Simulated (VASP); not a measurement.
Here is a VASP 6.6.1 calculation.

The input INCAR:

```
PREC     = Accurate       # precision mode
ENCUT    = 520            # plane-wave cutoff, eV
EDIFF    = 1E-7           # SCF threshold, eV
ISMEAR   = 0              # smearing method
SIGMA    = 0.15           # smearing width, eV
LREAL    = F              # projectors in reciprocal space
LASPH    = T              # aspherical terms in the spheres
NELM     = 150            # most SCF steps
ALGO     = Fast           # electronic algorithm
ISIF     = 2              # what is computed and relaxed
LWAVE    = F              # write WAVECAR
LCHARG   = F              # write CHGCAR
ISPIN    = 2              # spin polarisation
MAGMOM   = 0.125 0.125    # initial moments
LORBIT   = 11             # projections on sites
NUPDOWN  = 0.25           # fixed moment
LMAXMIX  = 4              # l up to which the mixer works
NBANDS   = 26             # bands
```

KPOINTS

```
regular mesh
0
Gamma
  21 21 12
```

POSCAR

```
Rh
1.0
    2.4993152817      0.0000000000      0.0000000000
   -1.2496576408      2.1644705261      0.0000000000
    0.0000000000      0.0000000000      4.0242569993
Rh
2
Direct
    0.6666666667      0.3333333333      0.7500000000
    0.3333333333      0.6666666667      0.2500000000
```

Potentials or basis: VASP PAW LDA potentials, release 64 (Rh_pv).

Run with:

```sh
$ cat potpaw_LDA.64/Rh_pv/POTCAR > POTCAR
$ mpirun -np 1 vasp_std > vasp.out
```

(1) Estimate the pressure.

Answers

(1) 104.7 GPa.

Caveat: the cell stands under pressure; the total moment is fixed, so each spin has its own Fermi level and the state may be an excited one.

Run time: the LDA single point behind this (2 atoms in its input) needed 9.1 min (wall time) on one MPI rank of Intel Xeon (Emerald Rapids). The host was shared with other jobs, which can slow a run.
